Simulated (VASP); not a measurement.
# PbSO: single point with PBE

PbSO, a slab with vacuum:

```
Pb O S
1.0
     3.47975    0.00000    0.00000
    -1.73987    3.01355    0.00000
     0.00000    0.00000   29.78068
Pb O S
1 1 1
Direct
  0.33333 0.66667 0.31001
  0.66667 0.33333 0.34696
  0.66667 0.33333 0.24966
```

| Property | Result |
| --- | --- |
| Program | VASP 6.6.1 |
| Task | single point |
| Functional | PBE |
| Potentials or basis | VASP PAW PBE potentials, release 64 (Pb_d, O, S) |
| Cutoff | 520 eV |
| k mesh | 12 × 12 × 1 |
| Occupations | fermi-dirac, width 0.02 eV |
| Spin | no spin polarisation |

| Item | Value |
| --- | --- |
| Largest force | 0.386 eV/Å |
| Band gap on the k mesh | zero (band 13 reaches -4.21 eV, above the bottom of band 14 at -4.29 eV) |
| Work function of the upper face | 6.73 eV |
| Work function of the lower face | 6.13 eV |

Forces in eV/Å, atoms in the order of the input:
```
Pb   0.000  0.000 -0.081
O    0.000  0.000  0.386
S    0.000  0.000 -0.305
```

Levels at points of the mesh, in eV from the Fermi level:
```
           k point  band 10  band 11  band 12  band 13  band 14  band 15  band 16  band 17
(0.00, 0.00, 0.00)    -2.38    -1.54    -0.84     0.12     0.12     4.48     5.80     6.36
(0.50, 0.00, 0.00)    -3.80    -3.26    -0.84    -0.68     0.35     3.08     5.64     7.09
```

It took 3.2 min on 1 thread of Intel(R) Xeon(R) Platinum 8375C CPU @ 2.90GHz (Ice Lake), with other jobs on the host, peak memory 0.48 GiB.

Caveat: spin-orbit coupling is left out, which moves the levels of the heavy elements.
